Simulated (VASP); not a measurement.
# Mg3SnO4 (P4/mmm) in VASP: a series of runs

Runs on Mg3SnO4. Level: PBE. Tasks: relaxation of cell and atoms, single point.

All numbers are computed with VASP 6.6.1; they aren't measurements. Logs are shortened: lines on timing, memory, paths and dates and some standing lists are left out, and cuts for length are marked.

**1. The cell of the first run**

It takes space group P4/mmm (No. 123, tetragonal). Conventional cell: a = 5.321 Å, b = 5.321 Å, c = 4.491 Å, α = 90.00°, β = 90.00°, γ = 90.00°. Within 2.5 Å of Mg (site symmetry mmm) lie 4 O at 1.89 Å. Mg (site symmetry 4/mmm) has 4 O at 1.73 Å and 2 Sn at 2.25 Å within 2.3 Å. Sn (site symmetry 4/mmm) has 2 Mg at 2.25 Å and 8 O at 2.83 Å within 3.0 Å. Within 2.3 Å of O (site symmetry m2m) lie 3 Mg at 1.73 to 1.89 Å.

The cell was generated, and may not be a known phase.

**2. Relaxation of cell and atoms, PBE**

INCAR reads:

```
PREC = Accurate
ENCUT = 600
EDIFF = 1E-7
ISMEAR = 0
SIGMA = 0.15
LREAL = False
LASPH = True
NELM = 120
ALGO = Normal
ISIF = 3
LWAVE = False
LCHARG = False
GGA = PE
IBRION = 2
NSW = 36
EDIFFG = -0.08
GGA_COMPAT = False
NELMIN = 4
```

KPOINTS reads:

```
regular mesh
0
Gamma
  2 2 3
```

POSCAR reads:

```
Mg3SnO4
1.0
    5.3212071400      0.0000000000      0.0000000000
    0.0000000000      5.3212071400      0.0000000000
    0.0000000000      0.0000000000      4.4911198500
Mg Sn O
3 1 4
Direct
    0.0000000000      0.5000000000      0.5000000000
    0.5000000000      0.0000000000      0.5000000000
    0.0000000000      0.0000000000      0.5000000000
    0.0000000000      0.0000000000      0.0000000000
    0.7707529600      0.7707529600      0.5000000000
    0.2292470400      0.2292470400      0.5000000000
    0.2292470400      0.7707529600      0.5000000000
    0.7707529600      0.2292470400      0.5000000000
```

Potentials or basis: VASP PAW PBE potentials, release 64 (Mg, Sn_d, O).

Run with:

```bash
$ cat potpaw_PBE.64/Mg/POTCAR potpaw_PBE.64/Sn_d/POTCAR potpaw_PBE.64/O/POTCAR > POTCAR
$ mpirun -np 1 vasp_std > vasp.out
```

OUTCAR:

```text
PREC = Accurate
   ENCUT = 600
   EDIFF = 1E-7
   ISMEAR = 0
   LREAL = False
   LASPH = True
   NELM = 120
   ISIF = 3
   GGA = PE
   IBRION = 2
   NSW = 36
   EDIFFG = -0.08
   NELMIN = 4

 ion  position               nearest neighbor table
   1  0.000  0.500  0.500-   5 1.89   6 1.89   7 1.89   8 1.89   3 2.66   3 2.66   4 3.48   4 3.48
                             4 3.48   4 3.48
   2  0.500  0.000  0.500-   5 1.89   6 1.89   7 1.89   8 1.89   3 2.66   3 2.66   4 3.48   4 3.48
                             4 3.48   4 3.48
   3  0.000  0.000  0.500-   5 1.73   6 1.73   7 1.73   8 1.73   4 2.25   4 2.25   1 2.66   2 2.66
                             1 2.66   2 2.66
   4  0.000  0.000  0.000-   3 2.25   3 2.25   6 2.83   7 2.83   8 2.83   5 2.83   5 2.83   6 2.83
                             7 2.83   8 2.83   1 3.48   1 3.48   2 3.48   2 3.48   1 3.48   1 3.48
   5  0.771  0.771  0.500-   3 1.73   2 1.89   1 1.89   4 2.83   4 2.83
   6  0.229  0.229  0.500-   3 1.73   2 1.89   1 1.89   4 2.83   4 2.83
   7  0.229  0.771  0.500-   3 1.73   2 1.89   1 1.89   4 2.83   4 2.83
   8  0.771  0.229  0.500-   3 1.73   2 1.89   1 1.89   4 2.83   4 2.83

  LATTYP: Found a simple tetragonal cell.
 ALAT       =     5.3212071400
 C/A-ratio  =     0.8440039510

  Lattice vectors:

 A1 = (   5.3212071400,   0.0000000000,   0.0000000000)
 A2 = (   0.0000000000,   5.3212071400,   0.0000000000)
 A3 = (   0.0000000000,   0.0000000000,   4.4911198500)

Analysis of symmetry for initial positions (statically):
=====================================================================
 Subroutine PRICEL returns:
 Original cell was already a primitive cell.

 Routine SETGRP: Setting up the symmetry group for a
 simple tetragonal supercell.

 Subroutine GETGRP returns: Found 16 space group operations
 (whereof 16 operations were pure point group operations)
 out of a pool of 16 trial point group operations.

The static configuration has the point symmetry D_4h.

Analysis of symmetry for dynamics (positions and initial velocities):
=====================================================================
 Subroutine PRICEL returns:
 Original cell was already a primitive cell.

 Routine SETGRP: Setting up the symmetry group for a
 simple tetragonal supercell.

 Subroutine GETGRP returns: Found 16 space group operations
 (whereof 16 operations were pure point group operations)
 out of a pool of 16 trial point group operations.

The dynamic configuration has the point symmetry D_4h.

 Subroutine INISYM returns: Found 16 space group operations
 (whereof 16 operations are pure point group operations),
 and found     1 'primitive' translations

----------------------------------------------------------------------------------------

                                     Primitive cell

  volume of cell :     127.1672

  direct lattice vectors                    reciprocal lattice vectors
     5.321207140  0.000000000  0.000000000     0.187927283  0.000000000  0.000000000
     0.000000000  5.321207140  0.000000000     0.000000000  0.187927283  0.000000000
     0.000000000  0.000000000  4.491119850     0.000000000  0.000000000  0.222661615

  length of vectors
     5.321207140  5.321207140  4.491119850     0.187927283  0.187927283  0.222661615

  position of ions in fractional coordinates (direct lattice)
     0.000000000  0.500000000  0.500000000
     0.500000000  0.000000000  0.500000000
     0.000000000  0.000000000  0.500000000
     0.000000000  0.000000000  0.000000000
     0.770752960  0.770752960  0.500000000
     0.229247040  0.229247040  0.500000000
     0.229247040  0.770752960  0.500000000
     0.770752960  0.229247040  0.500000000

  ion indices of the primitive-cell ions
   primitive index   ion index
                 1           1
                 2           2
                 3           3
                 4           4
                 5           5
                 6           6
                 7           7
                 8           8

----------------------------------------------------------------------------------------

 KPOINTS: regular mesh

Automatic generation of k-mesh.
 Grid dimensions read from file:
 generate k-points for:    2    2    3

 Generating k-lattice:

  Cartesian coordinates                     Fractional coordinates (reciprocal lattice)
     0.093963641  0.000000000  0.000000000     0.500000000  0.000000000  0.000000000
     0.000000000  0.093963641  0.000000000     0.000000000  0.500000000  0.000000000
     0.000000000  0.000000000  0.074220538     0.000000000  0.000000000  0.333333333

  Length of vectors
     0.093963641  0.093963641  0.074220538

  Shift w.r.t. Gamma in fractional coordinates (k-lattice)
     0.000000000  0.000000000  0.000000000

 Subroutine IBZKPT returns following result:
 ===========================================

 Found      6 irreducible k-points:

 Following reciprocal coordinates:
            Coordinates               Weight
  0.000000  0.000000  0.000000      1.000000
  0.500000  0.000000  0.000000      2.000000
  0.500000  0.500000  0.000000      1.000000
  0.000000  0.000000  0.333333      2.000000
  0.500000  0.000000  0.333333      4.000000
  0.500000  0.500000  0.333333      2.000000
   k-points           NKPTS =      6   k-points in BZ     NKDIM =      6   number of bands    NBANDS=     27
   number of dos      NEDOS =    301   number of ions     NIONS =      8
   total plane-waves  NPLWV =  82944
   dimension x,y,z NGX =    48 NGY =   48 NGZ =   36
   dimension x,y,z NGXF=    96 NGYF=   96 NGZF=   72
   ions per type =               3   1   4
   NGX,Y,Z   is equivalent  to a cutoff of  15.00, 15.00, 13.33 a.u.
   NGXF,Y,Z  is equivalent  to a cutoff of  29.99, 29.99, 26.65 a.u.
 SYSTEM =  unknown system
   PREC   = accura    normal or accurate (medium, high low for compatibility)
   ISTART =      0    job   : 0-new  1-cont  2-samecut
   ICHARG =      2    charge: 1-file 2-atom 10-const
   ISPIN  =      1    spin polarized calculation?
   LNONCOLLINEAR =      F non collinear calculations
   LSORBIT =      F    spin-orbit coupling
   LASPH  =      T    aspherical Exc in radial PAW
   ENCUT  =  600.0 eV  44.10 Ry    6.64 a.u.  10.63 10.63  8.97*2*pi/ulx,y,z
   NELM   =    120;   NELMIN=  4; NELMDL= -5     # of ELM steps
   EDIFF  = 0.1E-06   stopping-criterion for ELM
   LREAL  =      F    real-space projection
   EDIFFG = -.8E-01   stopping-criterion for IOM
   NSW    =     36    number of steps for IOM
   IBRION =      2    ionic relax: 0-MD 1-quasi-New 2-CG
   NFREE  =      1    steps in history (QN), initial steepest desc. (CG)
   ISIF   =      3    stress and relaxation
   ISYM   =      2    0-nonsym 1-usesym 2-fastsym
   POTIM  = 0.5000    time-step for ionic-motion
   TEBEG  =    0.0;   TEEND  =   0.0 temperature during run
   PSTRESS=    0.0 pullay stress
   NELECT =      44.0000    total number of electrons
   NUPDOWN=      -1.0000    fix difference up-down
   EMIN   =  10.00;   EMAX   =-10.00  energy-range for DOS
   EFERMI =   0.00;   METHOD = LEGACY
   ISMEAR =     0;   SIGMA  =   0.15  broadening in eV -4-tet -1-fermi 0-gaus
   EFERMI_NEDOS =   21; number of points for ismear=-14 and -15
   IALGO  =     38    algorithm
   IMIX   =      4    mixing-type and parameters
     AMIX     =   0.40;   BMIX     =  1.00
     AMIX_MAG =   1.60;   BMIX_MAG =  1.00
  volume/ion in A,a.u.               =      15.90       107.27
  Fermi-wavevector in a.u.,A,eV,Ry     =   1.149302  2.171865 17.971861  1.320894
  Thomas-Fermi vector in A             =   2.285972
   LORBIT       =      0    0 simple, 1 ext, 2 COOP (PROOUT), +10 PAW based schemes
   GGA     = PE    functional components
   LHFCALC =     F    Hartree Fock is set to
   AEXX    =    0.0000 exact exchange contribution
   IVDW    =     0    specifies the selected vdW correction
   LEPSILON=     F    determine dielectric tensor
   LRPA    =     F    only Hartree local field effects (RPA)
 conjugate gradient relaxation of ions
 non-spin polarized calculation
 Gauss-broadening in eV      SIGMA  =   0.15
  energy-cutoff  :      600.00
  volume of cell :      127.17
 maximum number of plane-waves:      4268
 NGX is ok and might be reduce to    48
   NGX = 21   NGY = 21   NGZ = 17

--------------------------------------- Ionic step        1  -------------------------------------------

 number of electron      44.0000001 magnetization

 Free energy of the ion-electron system (eV)
  ---------------------------------------------------
  ext. energy  EPLUGINS =         0.00000000
  ---------------------------------------------------
  free energy    TOTEN  =       -34.58799681 eV

  energy without entropy =      -34.56399261  energy(sigma->0) =      -34.57599471

------------------------ aborting loop because EDIFF is reached ----------------------------------------

  FORCE on cell =-STRESS in cart. coord.  units (eV):
  Direction    XX          YY          ZZ          XY          YZ          ZX
  --------------------------------------------------------------------------------------
  -------------------------------------------------------------------------------------
  Total       28.4710474     28.4710474     16.3188857      0.0000000      0.0000000     -0.0000000
  in kB      358.7063397    358.7063397    205.6014195      0.0000000      0.0000000     -0.0000000
  external PRESSURE =     307.6713663 kB  Pullay stress =       0.0000000 kB
[... 27 lines left out ...]
  energy  without entropy=      -34.5639926096  energy(sigma->0) =      -34.57599471

--------------------------------------- Ionic step        2  -------------------------------------------

 number of electron      43.9999962 magnetization

 E-fermi :  -0.2036     XC(G=0):  -7.1358

 val. band max:       -0.4137350864   @ k =   0.0000   0.0000   0.3333
 cond. band min:       0.0026521460   @ k =   0.0000   0.0000   0.3333
 fundamental gap:      0.4163872324
 Fermi energy:        -0.2036078600

 k-point     1 :       0.0000    0.0000    0.0000
  band No.  band energies     occupation
      1     -22.8702      2.00000
      2     -22.7523      2.00000
      3     -22.7523      2.00000
      4     -22.7446      2.00000
      5     -22.7304      2.00000
      6     -16.2576      2.00000
[... 246 lines left out ...]
  FREE ENERGIE OF THE ION-ELECTRON SYSTEM (eV)
  ---------------------------------------------------
  free  energy   TOTEN  =       -37.4388687103 eV

  energy  without entropy=      -37.4301139334  energy(sigma->0) =      -37.43449132

[... ionic steps 4 to 8 ...]

--------------------------------------- Ionic step        9  -------------------------------------------

 number of electron      43.9999996 magnetization

------------------------ aborting loop because EDIFF is reached ----------------------------------------

  FORCE on cell =-STRESS in cart. coord.  units (eV):
  Direction    XX          YY          ZZ          XY          YZ          ZX
  --------------------------------------------------------------------------------------
  -------------------------------------------------------------------------------------
  Total       -0.6936151     -0.6936151     -0.0309815      0.0000000      0.0000000      0.0000000
  in kB       -6.4119485     -6.4119485     -0.2864007      0.0000000      0.0000000      0.0000000
  external PRESSURE =      -4.3700993 kB  Pullay stress =       0.0000000 kB
[... 69 lines left out ...]
  energy  without entropy=      -38.0458890434  energy(sigma->0) =      -38.06483641

--------------------------------------- Ionic step       11  -------------------------------------------

 number of electron      43.9999995 magnetization

 Free energy of the ion-electron system (eV)
  ---------------------------------------------------
  ext. energy  EPLUGINS =         0.00000000
  ---------------------------------------------------
  free energy    TOTEN  =       -38.08423439 eV

  energy without entropy =      -38.04659955  energy(sigma->0) =      -38.06541697

 E-fermi :   0.2920     XC(G=0):  -7.3919

 val. band max:        0.2821609290   @ k =   0.5000   0.0000   0.0000
 cond. band min:       0.5021026706   @ k =   0.5000   0.5000   0.0000
 fundamental gap:      0.2199417416
 Fermi energy:         0.2920143643

 k-point     1 :       0.0000    0.0000    0.0000
  band No.  band energies     occupation
      1     -22.4068      2.00000
      2     -22.3467      2.00000
      3     -22.3349      2.00000
      4     -22.3311      2.00000
      5     -22.3311      2.00000
      6     -16.3188      2.00000
[... 204 lines left out ...]
  FREE ENERGIE OF THE ION-ELECTRON SYSTEM (eV)
  ---------------------------------------------------
  free  energy   TOTEN  =       -38.0842343858 eV

  energy  without entropy=      -38.0465995472  energy(sigma->0) =      -38.06541697

 reached required accuracy - stopping structural energy minimisation
```

It took 8.7 min on 1 thread of Intel Xeon 8481C, shared host; peak memory 0.29 GiB.

Results:

```
Free energy                           : -38.0842 eV
Relaxed volume                        : 21.53 Å³/atom
Relaxed cell                          : a = 5.741 Å, b = 5.741 Å, c = 5.227 Å, α = 90.00°, β = 90.00°, γ = 90.00°
Space group after relaxing (to 0.1 Å) : P4/mmm (No. 123)
Energy gained by relaxing             : 437.0 meV/atom
Ionic steps                           : 11
Pressure after relaxing               : 0.0 GPa
Largest force after relaxing          : 0.063 eV/Å
Band gap on the k mesh                : 0.03 eV (least direct gap 0.29 eV)
```

Forces in eV/Å, atoms in the order of the input:
```
Mg   0.000  0.000  0.000
Mg   0.000  0.000  0.000
Mg   0.000  0.000  0.000
Sn   0.000  0.000  0.000
O   -0.044 -0.044  0.000
O    0.044  0.044  0.000
O    0.044 -0.044  0.000
O   -0.044  0.044  0.000
```

The path:
```
step  energy change (eV)  largest force (eV/Å)  pressure (GPa)  volume (Å³)
   1              0.0000                4.1639           30.77       127.17
   2             -0.6252                2.5505           -8.54       191.76
   3             -2.8509                1.0295            2.21       155.11
   4             -2.8568                0.9413            2.78       154.07
   5             -2.8580                0.8862            3.13       153.44
   6             -3.3953                0.3849            0.73       164.72
   7             -3.4889                0.1027           -0.17       171.08
   8             -3.4942                0.0210           -0.39       172.92
   9             -3.4942                0.0036           -0.44       173.32
  10             -3.4958                0.0943            0.21       171.77
  11             -3.4962                0.0626            0.00       172.26
```

Final structure:
```xyz
8
Lattice="5.7408 0.0000 0.0000 0.0000 5.7408 0.0000 0.0000 0.0000 5.2268" Properties=species:S:1:pos:R:3 pbc="T T T"
Mg    0.0000    2.8704    2.6134
Mg    2.8704    0.0000    2.6134
Mg    0.0000    0.0000    2.6134
Sn    0.0000    0.0000    0.0000
O     4.3782    4.3782    2.6134
O     1.3626    1.3626    2.6134
O     1.3626    4.3782    2.6134
O     4.3782    1.3626    2.6134
```

Caveat: the k points lie up to 0.55 Å⁻¹ apart in the final cell; the volume moved by over 15 % at a fixed basis, so the end points are rough; the smearing spreads over this small gap; semilocal functionals underestimate gaps, and a narrow one can read as zero; spin-orbit coupling is left out, which moves the levels of the heavy elements; the relaxation stopped at a loose force limit of 0.08 eV/Å, so its end isn't a converged minimum. A k mesh can miss the band edges.

**3. Single point, PBE**

This run uses another cell than the first one, of 21.57 Å³/atom.

INCAR reads:

```
PREC = Accurate
ENCUT = 600
EDIFF = 1E-6
ISMEAR = 0
SIGMA = 0.15
LREAL = F
LASPH = T
NELM = 120
ALGO = Normal
ISIF = 2
LWAVE = F
LCHARG = F
GGA = PE
NBANDS = 32
GGA_COMPAT = F
```

KPOINTS reads:

```
Automatic mesh
0
Gamma
  2 2 3
```

POSCAR reads:

```
Mg3SnO4
1.0
    5.7435355814      0.0000000000      0.0000000000
    0.0000000000      5.7435355814      0.0000000000
    0.0000000000      0.0000000000      5.2309019124
Mg Sn O
3 1 4
Direct
    0.0000000000      0.5000000000      0.5000000000
    0.5000000000      0.0000000000      0.5000000000
    0.0000000000      0.0000000000      0.5000000000
    0.0000000000      0.0000000000      0.0000000000
    0.7623023979      0.7623023979      0.5000000000
    0.2376976021      0.2376976021      0.5000000000
    0.2376976021      0.7623023979      0.5000000000
    0.7623023979      0.2376976021      0.5000000000
```

Potentials or basis: VASP PAW PBE potentials, release 64 (Mg, Sn_d, O).

Run with:

```bash
$ cat potpaw_PBE.64/Mg/POTCAR potpaw_PBE.64/Sn_d/POTCAR potpaw_PBE.64/O/POTCAR > POTCAR
$ mpirun -np 1 vasp_std > vasp.out
```

Run time: 89 s. Hardware: 1 thread of Intel Xeon (Emerald Rapids), shared host; peak memory 0.31 GiB.

Results (log left out):

```
Free energy            : -38.1279 eV
Pressure               : -0.1 GPa
Largest force          : 0.005 eV/Å
Band gap on the k mesh : 0.03 eV (least direct gap 0.29 eV)
```

Forces in eV/Å, atoms in the order of the input:
```
Mg   0.000  0.000  0.000
Mg   0.000  0.000  0.000
Mg   0.000  0.000  0.000
Sn   0.000  0.000  0.000
O   -0.003 -0.003  0.000
O    0.003  0.003  0.000
O    0.003 -0.003  0.000
O   -0.003  0.003  0.000
```

Stress tensor (GPa, compression positive):
```
-0.25  0.00  0.00
 0.00 -0.25  0.00
 0.00  0.00  0.20
```

Levels at points of the mesh, in eV from the valence-band top:
| k point | band 20 | band 21 | band 22 | band 23 | band 24 | band 25 |
| --- | --- | --- | --- | --- | --- | --- |
| (0.00, 0.00, 0.00) | -0.35 | -0.35 | 0.00 | 0.70 | 0.70 | 1.50 |
| (0.50, 0.00, 0.00) | -0.83 | -0.31 | -0.26 | 0.03 | 0.86 | 1.60 |
| (0.50, 0.50, 0.00) | -1.27 | -1.20 | -1.06 | 0.25 | 0.25 | 1.69 |

Caveat: the k points lie up to 0.55 Å⁻¹ apart; the smearing spreads over this small gap; semilocal functionals underestimate gaps, and a narrow one can read as zero; spin-orbit coupling is left out, which moves the levels of the heavy elements.

**4. Single point, PBE**

This run uses another cell than the first one, of 12.76 Å³/atom.

INCAR reads:

```
SYSTEM = Mg3SnO4
PREC = Accurate
ENCUT = 600
EDIFF = 1E-6
ISMEAR = 0
SIGMA = 0.15
LREAL = .FALSE.
LASPH = .TRUE.
NELM = 120
ALGO = Normal
ISIF = 2
LWAVE = .FALSE.
LCHARG = .FALSE.
GGA = PE
NBANDS = 32
GGA_COMPAT = .FALSE.
```

KPOINTS reads:

```
regular mesh
0
G
  3 3 2
  0 0 0
```

POSCAR reads:

```
Mg3SnO4
1.0
    3.9595054529      0.0000000000      0.0000000000
    0.0000000000      3.9595054529      0.0000000000
    0.0000000000      0.0000000000      6.5106926016
Mg Sn O
3 1 4
Direct
    0.0000000000      0.0000000000      0.5000000000
    0.5000000000      0.5000000000      0.7302203772
    0.5000000000      0.5000000000      0.2697796228
    0.0000000000      0.0000000000      0.0000000000
    0.5000000000      0.0000000000      0.7201998099
    0.0000000000      0.5000000000      0.7201998099
    0.5000000000      0.0000000000      0.2798001901
    0.0000000000      0.5000000000      0.2798001901
```

Run with:

```bash
$ cat potpaw_PBE.64/Mg/POTCAR potpaw_PBE.64/Sn_d/POTCAR potpaw_PBE.64/O/POTCAR > POTCAR
$ mpirun -np 1 vasp_std > vasp.out
```

Wall time 32 s (1 thread of Intel Xeon 8481C, shared host); peak memory 0.23 GiB.

It converged, with:

- Free energy: -42.2748 eV
- Pressure: -1.2 GPa
- Largest force: 0.005 eV/Å
- Band gap on the k mesh: 1.16 eV (least direct gap 1.84 eV)

Forces on the atoms (eV/Å):
```
Mg   0.000  0.000  0.000
Mg   0.000  0.000 -0.003
Mg   0.000  0.000  0.003
Sn   0.000  0.000  0.000
O    0.000  0.000 -0.005
O    0.000  0.000 -0.005
O    0.000  0.000  0.005
O    0.000  0.000  0.005
```

Stress tensor (GPa, compression positive):
```
-1.25  0.00  0.00
 0.00 -1.25  0.00
 0.00  0.00 -1.06
```

Levels at points of the mesh, in eV from the valence-band top:
```tsv
k point	band 18	band 19	band 20	band 21	band 22	band 23	band 24	band 25	band 26	band 27
(0.00, 0.00, 0.00)	-1.50	-1.50	-1.21	-1.21	-1.15	2.74	2.98	3.33	3.33	4.50
(0.00, 0.00, 0.50)	-1.37	-1.37	-1.35	-1.35	-0.47	1.37	3.60	3.68	3.68	4.26
```

Caveat: the k points lie up to 0.53 Å⁻¹ apart; spin-orbit coupling is left out, which moves the levels of the heavy elements. A k mesh can miss the band edges.

(Continued in part 2 of 2.)

The gap in the log of VASP goes by the Fermi energy; the results here count the filled bands.